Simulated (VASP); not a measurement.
Set up this calculation in VASP 6.6.1, as the native input.

```yaml
Task: single point
Functional: PBE
Potentials_or_basis: VASP PAW PBE potentials, release 64 (B, N, Be)
Cutoff: 520 eV
k_mesh: 1 × 1 × 1
Occupations: gaussian, width 0.01 eV
Spin: no spin polarisation
Dipole_correction: no
Further_INCAR_settings: LREAL = Auto; ALGO = Normal; EDIFF = 1e-06; NBANDS = 542
```

The structure of BeB107N107 (a cell with a defect) lies in POSCAR:

```
BeB107N107
1.0
   10.8723311500      0.0000000000      0.0000000000
    0.0000000000      0.0000000000    -10.8723311500
    0.0000000000     10.8723311500      0.0000000000
B N Be
107 107 1
Direct
   -0.0002966239      0.0001689507     -0.0000054265
   -0.0000822141      0.1669547796      0.1667037843
    0.1665074397      0.0003828553      0.1667086137
    0.1665020978      0.1669494193      0.0001066640
   -0.0000901990      0.0003821386      0.3332858410
   -0.0001585613      0.1671505281      0.5000838217
    0.1666982664      0.0003115552      0.5000852361
    0.1666711744      0.1671239280      0.3334540657
   -0.0002154146      0.0002520009      0.6667619276
   -0.0002980469      0.1667110221      0.8334802819
    0.1662674521      0.0001605934      0.8334892949
    0.1660885101      0.1665511577      0.6672065125
   -0.0001099829      0.3334662061      0.0000224006
   -0.0002041666      0.5004334436      0.1665807369
    0.1667062355      0.3337575997      0.1666379198
    0.1662913458      0.5005426503      0.0001407202
   -0.0001552615      0.3337519723      0.3334795503
   -0.0004484222      0.5003411218      0.4999899578
    0.1663306741      0.3339198605      0.5002580719
    0.1660834617      0.5008871984      0.3328700670
   -0.0004520921      0.3336486651      0.6666769588
   -0.0002862843      0.5001866974      0.8331373155
    0.1663193479      0.3332608839      0.8335330301
    0.1665235284      0.5000966720      0.6664391733
   -0.0004429103      0.6669240446     -0.0001787310
   -0.0002940795      0.8336662148      0.1665100400
    0.1662632422      0.6671563268      0.1664859540
    0.1662913164      0.8336652957     -0.0000049127
   -0.0002976013      0.6671578370      0.3330499807
   -0.0001219701      0.8337067270      0.4998099463
    0.1662883073      0.6672257240      0.4995798055
    0.1664943204      0.8337831237      0.3332805356
   -0.0002879577      0.6668012066      0.6665324685
   -0.0004501232      0.8334828028      0.8332634816
    0.1663002253      0.6671304228      0.8334658291
    0.1662830185      0.8338166412      0.6668765194
    0.3330364214      0.0003465681      0.0000304977
    0.3333247248      0.1671539847      0.1666446039
    0.4999956607      0.0002573752      0.1665769257
    0.5001041548      0.1667353154      0.0001563850
    0.3333252344      0.0003192859      0.3334717368
    0.3334795471      0.1667953722      0.5002613333
    0.4999144795      0.0000199097      0.4999726253
    0.5004556560      0.1665232432      0.3328579893
    0.3332217461      0.0000217827      0.6666716998
    0.3328180205      0.1667779072      0.8335345422
    0.4997579144      0.0001834365      0.8331354621
    0.4996599294      0.1669883929      0.6664290618
    0.3335787097      0.3340097901     -0.0002779225
    0.3332124203      0.5003421961      0.1663501533
    0.4999047392      0.3336422209      0.1663537069
    0.4997895634      0.5002334431     -0.0005109336
    0.3334940643      0.3339379776      0.3331334191
    0.3294977597      0.5034698324      0.4963383699
    0.5030812839      0.3298873794      0.4962714182
    0.4996354669      0.5000753188      0.3333411659
    0.3296005781      0.3300986881      0.6696537715
    0.3334298317      0.5019791595      0.8334287484
    0.5015525113      0.3338697182      0.8334403167
    0.3328882382      0.6671172956     -0.0000185809
    0.3330351370      0.8337033403      0.1666682943
    0.4997456943      0.6667987159      0.1665069431
    0.4995438886      0.8335865113     -0.0000968571
    0.3328047593      0.6672183034      0.3330877643
    0.3335643942      0.8333980780      0.5003337798
    0.5015360592      0.6671215347      0.5001977695
    0.5001002571      0.8338222315      0.3330592939
    0.3334275930      0.6671104765      0.6683094778
    0.3328864413      0.8336595164      0.8334446114
    0.4982318503      0.6661883822      0.8325095446
    0.4997920243      0.8331642692      0.6665551950
    0.6664654725      0.0000165087     -0.0001832006
    0.6667020224      0.1667083935      0.1664895182
    0.8331904379      0.0001770020      0.1665071986
    0.8332009388      0.1667345769     -0.0000077418
    0.6667031376      0.0001551456      0.3330380084
    0.6667816431      0.1667378106      0.4995639915
    0.8332427163      0.0003409154      0.4998040397
    0.8333076931      0.1669372317      0.3332785600
    0.6663607146      0.0001789877      0.6665203336
    0.6666819616      0.1667545098      0.8334671222
    0.8330211168      0.0000166920      0.8332546069
    0.8333550360      0.1667359248      0.6668648268
    0.6666715371      0.3333150559     -0.0000092698
    0.6663518779      0.5001818367      0.1665213320
    0.8332433915      0.3334622811      0.1666693097
    0.8331237008      0.4999855711     -0.0000908196
    0.6667674318      0.3332279239      0.3330852774
    0.6666829549      0.5019737844      0.5002143773
    0.8329274596      0.3339988854      0.5003315555
    0.8333637355      0.5005276365      0.3330669402
    0.6666717488      0.3338734326      0.6682946321
    0.6657333057      0.4986832732      0.8325208486
    0.8331996372      0.3333245412      0.8334409475
    0.8326967871      0.5002303566      0.6665616019
    0.6660095055      0.6664714420     -0.0006449948
    0.6664671667      0.8334940142      0.1663414721
    0.8330320805      0.6669229570      0.1663487371
    0.8328952073      0.8333647042     -0.0003010496
    0.6666800306      0.6671240556      0.3330908788
    0.6666730235      0.8336613099      0.4996530388
    0.8332019033      0.6671131658      0.4996579669
    0.8332056409      0.8336676413      0.3330738629
    0.6657319426      0.6661892958      0.6650093612
    0.6660114421      0.8330292124      0.8328003876
    0.8325553012      0.6664671046      0.8327961766
    0.8331241290      0.8335828935      0.6663255437
    0.0833401283      0.0837872966      0.2501130915
    0.0833647855      0.2503125984      0.0834491729
    0.2498560072      0.0838102637      0.0834541902
    0.2500721840      0.2505268158      0.2503500119
    0.0834198646      0.0838689234      0.5833023608
    0.0835620105      0.2505250625      0.4168473334
    0.2500715775      0.0840152888      0.4168483328
    0.2507897790      0.2512531075      0.5832668156
    0.0831835637      0.0836288810      0.9167273318
    0.0832824463      0.2502384174      0.7499505652
    0.2497831733      0.0837339084      0.7499508174
    0.2499205798      0.2503725282      0.9164683103
    0.0834204393      0.4169753627      0.2501968227
    0.0829171893      0.5836177446      0.0834690014
    0.2498134947      0.4169665674      0.0833710820
    0.2497807110      0.5836228174      0.2500597269
    0.0831993384      0.4169084799      0.5832364140
    0.0832769580      0.5836256821      0.4165622825
    0.2508169563      0.4169380617      0.4176115305
    0.2507935963      0.5823940939      0.5834192834
    0.0833302880      0.4168880049      0.9164710529
    0.0833886431      0.5834199572      0.7497509236
    0.2507978647      0.4170786488      0.7487186520
    0.2486973175      0.5836103336      0.9175079546
    0.0831789137      0.7503990739      0.2499569080
    0.0831138970      0.9170479422      0.0833775983
    0.2495779704      0.7504529772      0.0835221306
    0.2498573337      0.9171224039      0.2501333906
    0.0833191002      0.7501481170      0.5832185128
    0.0833578823      0.9171237104      0.4166380958
    0.2499074106      0.7501420675      0.4166929303
    0.2498072962      0.9170388801      0.5832908921
    0.0828475805      0.7503666549      0.9166982656
    0.0829166659      0.9171404416      0.7499499126
    0.2486917742      0.7511817318      0.7499421801
    0.2495786489      0.9171988917      0.9167817032
    0.4165188987      0.0838661237      0.2501973372
    0.4165088428      0.2502602097      0.0833740050
    0.5831620424      0.0833608093      0.0834775236
    0.5831735767      0.2502284888      0.2500612509
    0.4164526507      0.0836513794      0.5832340301
    0.4164891465      0.2512684689      0.4176062801
    0.5831760631      0.0837205133      0.4165581019
    0.5819592104      0.2512425789      0.5834002841
    0.4164307547      0.0837791511      0.9164715975
    0.4166378275      0.2512836602      0.7486943873
    0.5829717351      0.0838442574      0.7497468710
    0.5831593936      0.2491405804      0.9175203299
    0.4164535050      0.4169076574      0.2499923102
    0.4163240690      0.5836052123      0.0833400053
    0.5831543964      0.4167775950      0.0833457658
    0.5829548457      0.5834051360      0.2501881847
    0.4166030848      0.5823855185      0.4176039835
    0.5819262542      0.4170563430      0.4176092692
    0.5859606520      0.5864006425      0.5782195259
    0.4165574379      0.4170124615      0.9165713349
    0.4114568191      0.5864179041      0.7527281308
    0.5859785308      0.4118971452      0.7527376941
    0.5826937844      0.5831541444      0.9162349584
    0.4164258970      0.7501386388      0.2501034166
    0.4163818070      0.9171870051      0.0835151447
    0.5829932553      0.7501417927      0.0832258439
    0.5831598995      0.9171387295      0.2496919313
    0.4165484694      0.7502531165      0.5833302734
    0.4165073059      0.9170376498      0.4165863832
    0.5831599026      0.7511760521      0.4154815678
    0.5831602829      0.9170146734      0.5831065473
    0.4160890734      0.7509206212      0.9172414518
    0.4163244278      0.9170167593      0.7499310957
    0.5827007852      0.7499160033      0.7494779844
    0.5829989261      0.9168989459      0.9164778156
    0.7499474859      0.0836236129      0.2499612343
    0.7500088795      0.2500269304      0.0835236255
    0.9166014677      0.0835632540      0.0833769999
    0.9166785837      0.2503074360      0.2501346612
    0.7497070271      0.0837707523      0.5832145467
    0.7496973003      0.2503550009      0.4166913340
    0.9166784202      0.0838062159      0.4166389995
    0.9165977777      0.2502593913      0.5832898670
    0.7499194664      0.0832959932      0.9166973210
    0.7507353126      0.2491538418      0.7499400081
    0.9166994065      0.0833641399      0.7499454265
    0.9167549850      0.2500320117      0.9167777174
    0.7496937593      0.4168781908      0.2501047018
    0.7496901079      0.5834547897      0.0832312445
    0.9167441590      0.4168430668      0.0835143676
    0.9166999528      0.5836157267      0.2496893293
    0.7498069652      0.4169963391      0.5833343462
    0.7507310003      0.5836027635      0.4154779025
    0.9165937009      0.4169593095      0.4165849287
    0.9165637033      0.5836068529      0.5831094345
    0.7504746194      0.4165477672      0.9172484106
    0.7494616715      0.5831566330      0.7494862637
    0.9165672341      0.4167826230      0.7499375367
    0.9164465964      0.5834581570      0.9164795663
    0.7499180320      0.7503642292      0.2496271243
    0.7498063382      0.9168311089      0.0831656900
    0.9163840247      0.7502610491      0.0831642409
    0.9166006709      0.9170477560      0.2498948594
    0.7504766847      0.7509207373      0.5828876180
    0.7500111307      0.9171911798      0.4163606299
    0.9167499829      0.7504520177      0.4163601342
    0.9167467317      0.9171880401      0.5831764049
    0.7495558425      0.7500154719      0.9163429684
    0.7497020272      0.9168980720      0.7497888692
    0.9164497278      0.7501442946      0.7497921403
    0.9163830304      0.9168318317      0.9165929918
    0.4984209544      0.4988414125      0.6651889267
```

The input as run:

INCAR

```
SYSTEM = BeB107N107
ALGO = Normal ; EDIFF = 1E-6
ENCUT = 520 ; GGA = PE
ISIF = 2 ; ISMEAR = 0
LASPH = .TRUE. ; LCHARG = .FALSE.
LREAL = Auto ; LWAVE = .FALSE.
NBANDS = 542 ; NCORE = 4
NELM = 80 ; PREC = Accurate
SIGMA = 0.01
```

KPOINTS

```
k-points
0
G
  1 1 1
  0 0 0
```

Potentials or basis: VASP PAW PBE potentials, release 64 (B, N, Be).

Command:

```sh
$ cat potpaw_PBE.64/B/POTCAR potpaw_PBE.64/N/POTCAR potpaw_PBE.64/Be/POTCAR > POTCAR
$ mpirun -np 4 vasp_gam > vasp.out
```

Results of the run:

```json
{
 "Pressure": "0.6 GPa",
 "Largest force": "0.036 eV/Å",
 "Band gap on the k mesh": "4.30 eV"
}
```

Caveat: the k points lie up to 0.58 Å⁻¹ apart.

It took 4.9 min on 4 MPI ranks on AMD EPYC 7R13 Processor (Zen 3) (shared host), peak memory 0.4 GiB a rank.
